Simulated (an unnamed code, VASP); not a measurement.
**SiO2: VASP beside the unnamed code**

```
Si O
1.0
     4.18650    0.00000    0.00000
     0.00000    4.18650    0.00000
     0.00000    0.00000    2.66840
Si O
2 4
Direct
  0.00000 0.00000 0.00000
  0.50000 0.50000 0.50000
  0.30635 0.30635 0.00000
  0.19365 0.80635 0.50000
  0.69365 0.69365 0.00000
  0.80635 0.19365 0.50000
```

Alike in both runs: functional LDA; k mesh 6 × 6 × 8; occupations gaussian, width 0.02 eV; no spin polarisation.

The unnamed code relaxed the structure, and its values are those at the end. VASP's run is a single point on that final structure, the one shown.

|  | VASP | unnamed code |
| --- | --- | --- |
| version | VASP 6.6.1 | unnamed code |
| potentials or method | VASP PAW LDA potentials, release 64 (Si, O), cutoff 520 eV | scalar-relativistic, plane waves, PAW |
| valence electrons in the cell | 32 | 32 |

The unnamed code gave:

```
gap on the k mesh at the Fermi level (eV) : 5.54
least direct gap on the mesh (eV)         : 5.54
pressure (GPa)                            : -5.2
rms of the force components (eV/Å)        : 0.000
```

Task: Estimate VASP's values.

Result: gap on the k mesh at the Fermi level (eV): 5.54; least direct gap on the mesh (eV): 5.54; pressure (GPa): -4.1; rms of the force components (eV/Å): 0.018.

LDA's correlation is that of Perdew and Zunger in VASP and of Perdew and Wang (1992) in the unnamed code. The unnamed code's warnings: stress scf threshold loose.

Cost of the runs:

|  | VASP | unnamed code |
| --- | --- | --- |
| wall time | not given | 3 s |
| run on | 1 core | 4 threads |
| processor | Intel Xeon 6975P-C (Granite Rapids) | AMD EPYC 7R43 (Zen 3) |
| launch command | `mpirun -np 1 vasp_std > vasp.out` | `dft run input.yaml --threads 4 --pin off --max-ram 12288MiB --backend cpu --events-out ev --progress --plain --runs-dir out` |

Each run was timed once on a shared host, so it is rough. The unnamed code's time covers its whole relaxation, of 4 steps. The unnamed code was a development build. These times show the scale of the cost.
